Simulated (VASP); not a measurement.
Here is a VASP 6.6.1 calculation.

INCAR

```
SYSTEM = Ca3CS
PREC     = Accurate       ! precision mode
ENCUT    = 600            ! plane-wave cutoff, eV
EDIFF    = 1E-6           ! SCF threshold, eV
ISMEAR   = 0              ! smearing method
SIGMA    = 0.05           ! smearing width, eV
LREAL    = .FALSE.        ! projectors in reciprocal space
LASPH    = .TRUE.         ! aspherical terms in the spheres
NELM     = 120            ! most SCF steps
ALGO     = Normal         ! electronic algorithm
ISIF     = 2              ! what is computed and relaxed
LWAVE    = .FALSE.        ! write WAVECAR
LCHARG   = .FALSE.        ! write CHGCAR
NBANDS   = 28             ! bands
GGA_COMPAT= .FALSE.
```

Contents of KPOINTS:

```
Automatic mesh
0
G
  4 4 4
  0 0 0
```

Contents of POSCAR:

```
Ca3CS
1.0
    5.1588240237      0.0000000000      0.0000000000
    0.0000000000      5.1588240237      0.0000000000
    0.0000000000      0.0000000000      5.1588240237
C S Ca
1 1 3
Direct
    0.0000000000      0.0000000000      0.0000000000
    0.5000000000      0.5000000000      0.5000000000
    0.5000000000      0.5000000000      0.0000000000
    0.5000000000      0.0000000000      0.5000000000
    0.0000000000      0.5000000000      0.5000000000
```

Potentials or basis: VASP PAW LDA potentials, release 64 (C, S, Ca_sv).

Command:

```bash
$ cat potpaw_LDA.64/C/POTCAR potpaw_LDA.64/S/POTCAR potpaw_LDA.64/Ca_sv/POTCAR > POTCAR
$ mpirun -np 1 vasp_std > vasp.out
```

Q: What does it give for the band gap on the k mesh?

A: Zero (filled and empty bands touch).

Q: What does it give for the pressure?

A: -2.7 GPa.

Caveat: semilocal functionals underestimate gaps, and a narrow one can read as zero.

Timing: the LDA single point behind this (5 atoms in its input) took 92 s of wall time on one MPI rank of Intel Xeon 8481C. The host was shared with other jobs, which can slow a run.
